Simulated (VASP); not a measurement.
Set up this calculation in VASP 6.6.1, as the native input.

```yaml
Task: relaxation of cell and atoms
Functional: LDA
Potentials_or_basis: VASP PAW LDA potentials, release 64 (C)
Cutoff: 600 eV
k_mesh: 24 × 24 × 12
Occupations: gaussian, width 0.1 eV
Spin: no spin polarisation
Target_pressure: 5 GPa
Dipole_correction: no
Further_INCAR_settings: ALGO = Normal; EDIFF = 1e-06; IBRION = 2; EDIFFG = -0.008; NSW = 70; ISIF = 3
```

The structure of C lies in POSCAR:

```
C
1.0
    2.3760988330      0.0000000000      0.0000000000
   -1.1880494165      2.0577619513      0.0000000000
    0.0000000000      0.0000000000      3.3014549638
C
2
Direct
    0.3333333333      0.6666666667      0.0000000000
    0.6666666667      0.3333333333      0.0000000000
```

These files were run (other wordings do the same):

INCAR

```
  ALGO = Normal
  EDIFF = 1E-6
  EDIFFG = -0.008
  ENCUT = 600
  GGA = CA
  IBRION = 2
  ISIF = 3
  ISMEAR = 0
  LASPH = T
  LCHARG = F
  LREAL = F
  LWAVE = F
  NELM = 80
  NSW = 70
  PREC = Accurate
  PSTRESS = 50.0
  SIGMA = 0.1
```

KPOINTS

```
k-points
0
Gamma
  24 24 12
```

Potentials or basis: VASP PAW LDA potentials, release 64 (C).

Run with:

```console
$ cat potpaw_LDA.64/C/POTCAR > POTCAR
$ mpirun -np 1 vasp_std > vasp.out
```

Results of the run:

```yaml
Relaxed_volume: 8.24 Å³/atom
Relaxed_cell: a = 2.436 Å, b = 2.436 Å, c = 3.208 Å, α = 90.00°, β = 90.00°, γ = 120.00°
Space_group_after_relaxing_to_0.1_Å: P6/mmm (No. 191)
Energy_change_on_relaxing_the_run_minimises_the_enthalpy: -53.5 meV/atom
Ionic_steps: 12
Pressure_after_relaxing: 5.0 GPa
Band_gap_on_the_k_mesh: zero (bands 4 and 5 overlap by 1.78 eV)
```

Caveat: the cell is relaxed towards a set pressure, so the run minimises the enthalpy, not the energy.

Wall time 8.3 min on 1 thread of Intel Xeon 8259CL, on a shared host, peak memory 0.16 GiB.
